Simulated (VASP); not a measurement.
# BiAu (P-1) in VASP: single point with PBE

Aim: the single point of BiAu with PBE.

Everything below comes from runs of VASP 6.6.1. Logs are shortened: lines on timing, memory, paths and dates and some standing lists are left out, and cuts for length are marked.

**1. The cell of the first run**

The typed cell holds 2 atoms: a = 3.113 Å, b = 3.144 Å, c = 5.706 Å, α = 91.19°, β = 91.18°, γ = 89.42°.

**2. Single point, PBE**

Contents of INCAR:

```
SYSTEM = BiAu
  PREC = Accurate
  ENCUT = 500
  EDIFF = 1E-6
  ISMEAR = -1
  SIGMA = 0.05
  LREAL = .FALSE.
  LASPH = .TRUE.
  NELM = 120
  ALGO = Normal
  ISIF = 2
  LWAVE = .FALSE.
  LCHARG = .FALSE.
  GGA = PE
  NBANDS = 20
  GGA_COMPAT = .FALSE.
```

Contents of KPOINTS:

```
Automatic mesh
0
G
  9 9 5
  0 0 0
```

Contents of POSCAR:

```
BiAu
1.0
    2.2121568456     -2.1898361920      0.0000000000
    2.2341663656      2.2120678080      0.0000000000
   -0.1656758554     -0.0008283793      5.7035559620
Bi Au
1 1
Direct
    0.0000000000      0.0000000000      0.5000000000
    0.0000000000      0.0000000000      0.0000000000
```

Potentials or basis: VASP PAW PBE potentials, release 64 (Bi_d, Au).

Started as:

```sh
> cat potpaw_PBE.64/Bi_d/POTCAR potpaw_PBE.64/Au/POTCAR > POTCAR
> mpirun -np 1 vasp_std > vasp.out
```

OUTCAR:

```text
SYSTEM = BiAu
   PREC = Accurate
   ENCUT = 500
   EDIFF = 1E-6
   ISMEAR = -1
   LREAL = .FALSE.
   LASPH = .TRUE.
   NELM = 120
   ISIF = 2
   GGA = PE

 ion  position               nearest neighbor table
   1  0.000  0.000  0.500-   2 2.85   2 2.85
   2  0.000  0.000  0.000-   1 2.85   1 2.85

  LATTYP: Found a triclinic cell.
 ALAT       =     3.1440011667
 B/A-ratio  =     1.4001136736
 C/A-ratio  =     1.8148726649
 COS(alpha) =     0.0002903521
 COS(beta)  =     0.0207351826
 COS(gamma) =     0.7071278705

  Lattice vectors:

 A1 = (  -2.2341663656,  -2.2120678080,   0.0000000000)
 A2 = (  -0.0220095200,  -4.4019040000,   0.0000000000)
 A3 = (  -0.1656758554,  -0.0008283793,   5.7035559620)

Analysis of symmetry for initial positions (statically):
=====================================================================
 Subroutine PRICEL returns:
 Original cell was already a primitive cell.

 Routine SETGRP: Setting up the symmetry group for a
 triclinic supercell.

 Subroutine GETGRP returns: Found  2 space group operations
 (whereof  2 operations were pure point group operations)
 out of a pool of  2 trial point group operations.

The static configuration has the point symmetry S_2 .

Analysis of symmetry for dynamics (positions and initial velocities):
=====================================================================
 Subroutine PRICEL returns:
 Original cell was already a primitive cell.

 Routine SETGRP: Setting up the symmetry group for a
 triclinic supercell.

 Subroutine GETGRP returns: Found  2 space group operations
 (whereof  2 operations were pure point group operations)
 out of a pool of  2 trial point group operations.

The dynamic configuration has the point symmetry S_2 .

 Subroutine INISYM returns: Found  2 space group operations
 (whereof  2 operations are pure point group operations),
 and found     1 'primitive' translations

----------------------------------------------------------------------------------------

                                     Primitive cell

  volume of cell :      55.8144

  direct lattice vectors                    reciprocal lattice vectors
     2.212156846 -2.189836192  0.000000000     0.226046451 -0.228304655  0.006532997
     2.234166366  2.212067808  0.000000000     0.223774650  0.226055549  0.006532997
    -0.165675855 -0.000828379  5.703555962     0.000000000  0.000000000  0.175329217

  length of vectors
     3.112719142  3.144001167  5.705961776     0.321345131  0.318149156  0.175329217

  position of ions in fractional coordinates (direct lattice)
     0.000000000  0.000000000  0.500000000
     0.000000000  0.000000000  0.000000000

  ion indices of the primitive-cell ions
   primitive index   ion index
                 1           1
                 2           2

----------------------------------------------------------------------------------------

 KPOINTS: Automatic mesh

Automatic generation of k-mesh.
 Grid dimensions read from file:
 generate k-points for:    9    9    5

 Generating k-lattice:

  Cartesian coordinates                     Fractional coordinates (reciprocal lattice)
     0.025116272 -0.025367184  0.000725889     0.111111111  0.000000000  0.000000000
     0.024863850  0.025117283  0.000725889    -0.000000000  0.111111111  0.000000000
     0.000000000  0.000000000  0.035065843     0.000000000  0.000000000  0.200000000

  Length of vectors
     0.035705015  0.035349906  0.035065843

  Shift w.r.t. Gamma in fractional coordinates (k-lattice)
     0.000000000  0.000000000  0.000000000

 Subroutine IBZKPT returns following result:
 ===========================================

 Found    203 irreducible k-points:

 Following reciprocal coordinates:
            Coordinates               Weight
  0.000000  0.000000  0.000000      1.000000
  0.111111 -0.000000  0.000000      2.000000
  0.222222 -0.000000  0.000000      2.000000
  0.333333  0.000000  0.000000      2.000000
  0.444444 -0.000000  0.000000      2.000000
  0.000000  0.111111  0.000000      2.000000
[... 16 lines left out ...]
 -0.111111  0.222222  0.000000      2.000000
  0.000000  0.333333 -0.000000      2.000000
 [... further k-points ...]
   k-points           NKPTS =    203   k-points in BZ     NKDIM =    203   number of bands    NBANDS=     20
   number of dos      NEDOS =    301   number of ions     NIONS =      2
   total plane-waves  NPLWV =  24192
   dimension x,y,z NGX =    24 NGY =   24 NGZ =   42
   dimension x,y,z NGXF=    48 NGYF=   48 NGZF=   84
   ions per type =               1   1
   NGX,Y,Z   is equivalent  to a cutoff of  12.82, 12.69, 12.24 a.u.
   NGXF,Y,Z  is equivalent  to a cutoff of  25.64, 25.38, 24.47 a.u.
 SYSTEM =  BiAu
   PREC   = accura    normal or accurate (medium, high low for compatibility)
   ISTART =      0    job   : 0-new  1-cont  2-samecut
   ICHARG =      2    charge: 1-file 2-atom 10-const
   ISPIN  =      1    spin polarized calculation?
   LNONCOLLINEAR =      F non collinear calculations
   LSORBIT =      F    spin-orbit coupling
   LASPH  =      T    aspherical Exc in radial PAW
   ENCUT  =  500.0 eV  36.75 Ry    6.06 a.u.   5.68  5.73 10.40*2*pi/ulx,y,z
   NELM   =    120;   NELMIN=  2; NELMDL= -5     # of ELM steps
   EDIFF  = 0.1E-05   stopping-criterion for ELM
   LREAL  =      F    real-space projection
   EDIFFG = 0.1E-04   stopping-criterion for IOM
   NSW    =      0    number of steps for IOM
   IBRION =     -1    ionic relax: 0-MD 1-quasi-New 2-CG
   NFREE  =      0    steps in history (QN), initial steepest desc. (CG)
   ISIF   =      2    stress and relaxation
   ISYM   =      2    0-nonsym 1-usesym 2-fastsym
   POTIM  = 0.5000    time-step for ionic-motion
   TEBEG  =    0.0;   TEEND  =   0.0 temperature during run
   PSTRESS=    0.0 pullay stress
   NELECT =      26.0000    total number of electrons
   NUPDOWN=      -1.0000    fix difference up-down
   EMIN   =  10.00;   EMAX   =-10.00  energy-range for DOS
   EFERMI =   0.00;   METHOD = LEGACY
   ISMEAR =    -1;   SIGMA  =   0.05  broadening in eV -4-tet -1-fermi 0-gaus
   EFERMI_NEDOS =   21; number of points for ismear=-14 and -15
   IALGO  =     38    algorithm
   IMIX   =      4    mixing-type and parameters
     AMIX     =   0.40;   BMIX     =  1.00
     AMIX_MAG =   1.60;   BMIX_MAG =  1.00
  volume/ion in A,a.u.               =      27.91       188.33
  Fermi-wavevector in a.u.,A,eV,Ry     =   1.269065  2.398185 21.912529  1.610525
  Thomas-Fermi vector in A             =   2.402126
   LORBIT       =      0    0 simple, 1 ext, 2 COOP (PROOUT), +10 PAW based schemes
   GGA     = PE    functional components
   LHFCALC =     F    Hartree Fock is set to
   AEXX    =    0.0000 exact exchange contribution
   IVDW    =     0    specifies the selected vdW correction
   LEPSILON=     F    determine dielectric tensor
   LRPA    =     F    only Hartree local field effects (RPA)
 non-spin polarized calculation
  energy-cutoff  :      500.00
  volume of cell :       55.81
 maximum number of plane-waves:      1431
   NGX = 11   NGY = 11   NGZ = 21

 number of electron      25.9999992 magnetization

 Free energy of the ion-electron system (eV)
  ---------------------------------------------------
  ext. energy  EPLUGINS =         0.00000000
  ---------------------------------------------------
  free energy    TOTEN  =        -6.66997426 eV

  energy without entropy =       -6.66131048  energy(sigma->0) =       -6.66564237

 E-fermi :   6.3531     XC(G=0): -10.2594

 val. band max:        6.3421163477   @ k =  -0.2222   0.1111   0.2000
 cond. band min:       6.3571225531   @ k =   0.2222  -0.1111   0.2000
 fundamental gap:      0.0150062054
 Fermi energy:         6.3530564853

 k-point     1 :       0.0000    0.0000    0.0000
  band No.  band energies     occupation
      1     -16.8414      2.00000
      2     -16.6212      2.00000
      3     -16.4000      2.00000
      4     -16.3997      2.00000
      5     -16.3808      2.00000
      6      -6.7091      2.00000
[... 12 lines left out ...]
     19      18.0944      0.00000
     20      18.4449      0.00000

 k-point     2 :       0.1111   -0.0000    0.0000
  band No.  band energies     occupation
      1     -16.8058      2.00000
      2     -16.6062      2.00000
      3     -16.4171      2.00000
      4     -16.3997      2.00000
      5     -16.3946      2.00000
      6      -6.5344      2.00000
[... 12 lines left out ...]
     19      17.6183      0.00000
     20      17.9652      0.00000

 k-point     3 :       0.2222   -0.0000    0.0000
  band No.  band energies     occupation
      1     -16.7379      2.00000
      2     -16.5459      2.00000
      3     -16.4608      2.00000
      4     -16.4337      2.00000
      5     -16.3945      2.00000
      6      -6.0240      2.00000
[... 12 lines left out ...]
     19      17.4192      0.00000
     20      18.9182      0.00000

 k-point     4 :       0.3333    0.0000    0.0000
  band No.  band energies     occupation
      1     -16.6978      2.00000
      2     -16.5101      2.00000
      3     -16.4760      2.00000
      4     -16.4399      2.00000
      5     -16.3904      2.00000
      6      -5.2586      2.00000
[... 12 lines left out ...]
     19      18.3941      0.00000
     20      19.6434      0.00000

 k-point     5 :       0.4444   -0.0000    0.0000
  band No.  band energies     occupation
      1     -16.6831      2.00000
      2     -16.5419      2.00000
      3     -16.5034      2.00000
      4     -16.3878      2.00000
      5     -16.3592      2.00000
      6      -4.5496      2.00000
[... 12 lines left out ...]
     19      19.1859      0.00000
     20      19.2550      0.00000

 k-point     6 :       0.0000    0.1111    0.0000
  band No.  band energies     occupation
      1     -16.8140      2.00000
      2     -16.6026      2.00000
      3     -16.4158      2.00000
      4     -16.3990      2.00000
      5     -16.3935      2.00000
      6      -6.5406      2.00000
[... 12 lines left out ...]
     19      17.4318      0.00000
     20      17.6090      0.00000

 k-point     7 :       0.1111    0.1111    0.0000
  band No.  band energies     occupation
      1     -16.7740      2.00000
      2     -16.5918      2.00000
      3     -16.4170      2.00000
      4     -16.4140      2.00000
      5     -16.4088      2.00000
      6      -6.3688      2.00000
[... 12 lines left out ...]
     19      17.6083      0.00000
     20      17.6780      0.00000
[... 277 lines left out ...]
 k-point    20 :      -0.4444    0.2222    0.0000
  band No.  band energies     occupation
      1     -16.5658      2.00000
      2     -16.5354      2.00000
      3     -16.5292      2.00000
      4     -16.4410      2.00000
      5     -16.3413      2.00000
      6      -3.9055      2.00000
[... 12 lines left out ...]
     19      17.1156      0.00000
     20      17.7824      0.00000

 k-point    21 :      -0.3333    0.2222   -0.0000
  band No.  band energies     occupation
      1     -16.5417      2.00000
      2     -16.5310      2.00000
      3     -16.5037      2.00000
      4     -16.4443      2.00000
      5     -16.4308      2.00000
      6      -4.6020      2.00000
[... 12 lines left out ...]
     19      16.1137      0.00000
     20      16.8070      0.00000

 k-point    22 :      -0.2222    0.2222   -0.0000
  band No.  band energies     occupation
      1     -16.5983      2.00000
      2     -16.5214      2.00000
      3     -16.4855      2.00000
      4     -16.4556      2.00000
      5     -16.4488      2.00000
      6      -5.3622      2.00000
[... 12 lines left out ...]
     19      16.4271      0.00000
     20      17.2947      0.00000

 k-point    23 :      -0.1111    0.2222    0.0000
  band No.  band energies     occupation
      1     -16.7146      2.00000
      2     -16.5345      2.00000
      3     -16.4541      2.00000
      4     -16.4440      2.00000
      5     -16.4120      2.00000
      6      -5.8725      2.00000
[... 12 lines left out ...]
     19      18.0046      0.00000
     20      18.1298      0.00000

 k-point    24 :       0.0000    0.3333   -0.0000
  band No.  band energies     occupation
      1     -16.7294      2.00000
      2     -16.5002      2.00000
      3     -16.4659      2.00000
      4     -16.4381      2.00000
      5     -16.3912      2.00000
      6      -5.3237      2.00000
[... 12 lines left out ...]
     19      18.3527      0.00000
     20      19.7284      0.00000

 [... further k-points ...]

------------------------ aborting loop because EDIFF is reached ----------------------------------------

  FORCE on cell =-STRESS in cart. coord.  units (eV):
  Direction    XX          YY          ZZ          XY          YZ          ZX
  --------------------------------------------------------------------------------------
  -------------------------------------------------------------------------------------
  Total        0.0934852      0.1392990     -0.1168896     -0.0146192      0.0017952     -0.0001377
  in kB        2.6835336      3.9986397     -3.3553661     -0.4196512      0.0515306     -0.0039537
  external PRESSURE =       1.1089357 kB  Pullay stress =       0.0000000 kB

 VOLUME and BASIS-vectors are now :
 -----------------------------------------------------------------------------
  energy-cutoff  :      500.00
  volume of cell :       55.81
      direct lattice vectors                 reciprocal lattice vectors
     2.212156846 -2.189836192  0.000000000     0.226046451 -0.228304655  0.006532997
     2.234166366  2.212067808  0.000000000     0.223774650  0.226055549  0.006532997
    -0.165675855 -0.000828379  5.703555962     0.000000000  0.000000000  0.175329217

 POSITION                                       TOTAL-FORCE (eV/Angst)
 -----------------------------------------------------------------------------------
     -0.08284     -0.00041      2.85178         0.000000     -0.000000      0.000000
      0.00000      0.00000      0.00000        -0.000000      0.000000      0.000000
 -----------------------------------------------------------------------------------
    total drift:                                0.000000     -0.000000      0.000000

  FREE ENERGIE OF THE ION-ELECTRON SYSTEM (eV)
  ---------------------------------------------------
  free  energy   TOTEN  =        -6.6699742618 eV

  energy  without entropy=       -6.6613104808  energy(sigma->0) =       -6.66564237
```

Wall time 1.8 min (1 thread of Intel Xeon 8481C, shared host); peak memory 0.33 GiB.

Results:

```yaml
Free_energy: -6.6700 eV
Pressure: 0.1 GPa
Band_gap_on_the_k_mesh: zero (bands 13 and 14 overlap by 3.93 eV)
```

Caveat: spin-orbit coupling is left out, which moves the levels of the heavy elements.
